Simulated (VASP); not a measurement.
A run of VASP 6.6.1 is set up as follows.

The input INCAR:

```
SYSTEM = SmSF
PREC = Accurate ; ENCUT = 520
EDIFF = 1E-6 ; ISMEAR = 0
SIGMA = 0.05 ; LREAL = .False.
LASPH = .True. ; NELM = 150
ALGO = Normal ; ISIF = 2
LWAVE = .False. ; LCHARG = .False.
ISPIN = 2 ; MAGMOM = 5 -5 0 0 0 0
LORBIT = 11 ; LMAXMIX = 6
LDAU = .True. ; LDAUTYPE = 2
LDAUL = 3 -1 -1 ; LDAUU = 6 0 0
LDAUJ = 0 0 0 ; LDAUPRINT = 1
GGA = PE ; NBANDS = 42
```

The input KPOINTS:

```
regular mesh
0
Gamma
  5 5 3
  0 0 0
```

The input POSCAR:

```
SmSF
1.0
    3.8722998800      0.0000000000      0.0000000000
    0.0000000000      3.8722998800      0.0000000000
    0.0000000000      0.0000000000      6.8754997800
Sm S F
2 2 2
Direct
    0.5000000000      0.0000000000      0.2296000000
    0.0000000000      0.5000000000      0.7704000000
    0.5000000000      0.0000000000      0.6487000000
    0.0000000000      0.5000000000      0.3513000000
    0.0000000000      0.0000000000      0.0000000000
    0.5000000000      0.5000000000      0.0000000000
```

Potentials or basis: VASP PAW PBE potentials, release 64 (Sm, S, F).

Launch:

```console
$ cat potpaw_PBE.64/Sm/POTCAR potpaw_PBE.64/S/POTCAR potpaw_PBE.64/F/POTCAR > POTCAR
$ mpirun -np 1 vasp_std > vasp.out
```

Task: What does it give for the pressure?

Result: 3.2 GPa.

Task: What does it give for the site moments?

Result: Sm +4.93, -4.93; S +0.02, -0.02; F +0.00 μB.

Task: What does it give for the net moment?

Result: 0.00 μB per cell.

Stress tensor (GPa, compression positive):
```
3.47 0.00 0.00
0.00 3.47 0.00
0.00 0.00 2.58
```

Caveat: the magnetic or orbital state may not be the lowest; the cell stands under pressure. The state reached can hang on the start; a lower one may exist.

The PBE+U single point behind this (6 atoms in its input) took 4.4 min of wall time on one MPI rank of AMD EPYC 9R45 (Zen 5). The host was shared with other jobs, which can slow a run.
